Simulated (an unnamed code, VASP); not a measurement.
Ag: VASP beside the unnamed code

Contents of POSCAR:

```
Ag
1.0
    0.0000000000      1.9920225000      2.1452550000
    1.9920225000      0.0000000000      2.1452550000
    1.9920225000      1.9920225000      0.0000000000
Ag
1
Direct
    0.0000000000      0.0000000000      0.0000000000
```

The input INCAR.step1:

```
SYSTEM = Ag
ALGO = Normal
EDIFF = 1E-4
ENCUT = 520
GGA = PE
ISMEAR = 0
LASPH = .True.
LCHARG = .False.
LREAL = .False.
LWAVE = .True.
NBANDS = 12
NELM = 80
PREC = Accurate
SIGMA = 0.15
```

File INCAR.step2:

```
SYSTEM = Ag
ALGO = Normal
EDIFF = 1E-7
ENCUT = 520
ISIF = 2
ISMEAR = 0
ISTART = 1
LASPH = .True.
LCHARG = .False.
LMIXTAU = .True.
LREAL = .False.
LWAVE = .False.
METAGGA = R2SCAN
NBANDS = 12
NELM = 80
PREC = Accurate
SIGMA = 0.15
```

Contents of KPOINTS:

```
k-points
0
Gamma
  20 20 20
  0 0 0
```

Input for the unnamed code:

```yaml
crystal:
  lattice:
    - [0.0, 1.9920225, 2.145255]
    - [1.9920225, 0.0, 2.145255]
    - [1.9920225, 1.9920225, 0.0]
  atoms:
    - { symbol: Ag, position: [0.0, 0.0, 0.0] }
basis:
  ecutwfc: 500
kpoints:
  mp_grid: { grid: [20, 20, 20] }
hamiltonian:
  xc: r2scan
scf:
  occupations: { method: gaussian, width: 0.15 }
output:
  forces: true
  stress: true
  eigenvalues: true
```

Change from the starting cell: strain -0.025 along x and y, +0.050 along z, atoms carried along.

Alike in both runs: task single point; functional r2SCAN; k mesh 20 × 20 × 20; occupations gaussian, width 0.15 eV; no spin polarisation.

|  | VASP | unnamed code |
| --- | --- | --- |
| version | VASP 6.6.1 | unnamed code |
| potentials or method | VASP PAW PBE potentials, release 64 (Ag) | scalar-relativistic, plane waves, PAW |
| plane-wave cutoff (eV) | 520 | 500 |
| valence electrons in the cell | 11 | 19 |

The unnamed code gave:

| Property | Result |
| --- | --- |
| gap on the k mesh at the Fermi level (eV) | none |
| pressure (GPa) | 1.8 |
| traceless stress, the component that is largest in VASP (GPa) | -2.44 |

Which values does VASP return?

gap on the k mesh at the Fermi level (eV): none; pressure (GPa): 2.0; traceless stress, the component that is largest in VASP (GPa): -2.49.

VASP's potentials were made for PBE, not for r2SCAN. A gap of «none» marks a metal or a gap that the smearing closes. VASP's potentials hold 11 valence electrons a cell and the unnamed code's 19, so a difference there can come from the potentials and not from the codes.

How long it took:

|  | VASP | unnamed code |
| --- | --- | --- |
| wall time | not given | 16 s |
| run on | 1 core | 1 thread |
| processor | Intel Xeon 6975P-C (Granite Rapids) | AMD EPYC 7R43 (Zen 3) |
| launch command | `mpirun -np 1 vasp_std > vasp.out` | `dft run input.yaml --threads 1 --pin off --max-ram 2560MiB --backend cpu --events-out ev --progress --plain --runs-dir out` |

Each run was timed once on a host shared with other jobs, which can slow it. A time includes anything else that the run computed. The unnamed code was a development build. These times show the scale of the cost.
